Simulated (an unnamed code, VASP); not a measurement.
# Two plane-wave programs on Ta3Si6H

```
CELL_PARAMETERS angstrom
4.80510 0.00000 0.00000
-2.40255 4.16134 0.00000
0.00000 0.00000 6.59887
ATOMIC_POSITIONS crystal
Ta 0.49447 0.98893 0.50000
Ta 0.49853 0.49082 0.83525
Ta 0.99229 0.49082 0.16475
Si 0.15664 0.31327 0.50000
Si 0.83603 0.15763 0.82913
Si 0.70688 0.84549 0.17582
Si 0.83100 0.66201 0.50000
Si 0.13862 0.84549 0.82418
Si 0.32160 0.15763 0.17087
H 0.36503 0.73007 0.00000
```

Alike in both runs: functional PBE; k mesh 9 × 9 × 6; occupations gaussian, width 0.15 eV; no spin polarisation.

The unnamed code relaxed the structure, and its values are those at the end. VASP's run is a single point on that final structure, the one shown.

```csv
,VASP,unnamed code
version,VASP 6.6.1,unnamed code
potentials or method,"VASP PAW PBE potentials, release 64 (Ta_pv, Si, H)","scalar-relativistic, plane waves, PAW"
plane-wave cutoff (eV),520,420
valence electrons in the cell,58,64
```

The unnamed code gave:

| Quantity | Value |
| --- | --- |
| gap on the k mesh at the Fermi level (eV) | none |
| pressure (GPa) | 3.7 |
| rms of the force components (eV/Å) | 0.010 |

Task: Estimate VASP's values.

Result: gap on the k mesh at the Fermi level (eV): none; pressure (GPa): 3.8; rms of the force components (eV/Å): 0.012.

A gap of «none» marks a metal or a gap that the smearing closes. VASP's potentials hold 58 valence electrons a cell and the unnamed code's 64, so a difference there can come from the potentials and not from the codes. The unnamed code's warnings: stress scf threshold loose.

Spin-orbit coupling is off throughout.

Time and hardware:

- unnamed code: 94 s of wall time on 4 threads of an Arm Neoverse V2, started by `dft run input.yaml --threads 4 --pin off --max-ram 8192MiB --backend cpu --events-out ev --progress --plain --runs-dir out`.

Each time is that of a single run on a shared host, so it is rough. The unnamed code's time covers its whole relaxation, of 5 steps. The unnamed code was a development build. These times show the scale of the cost.
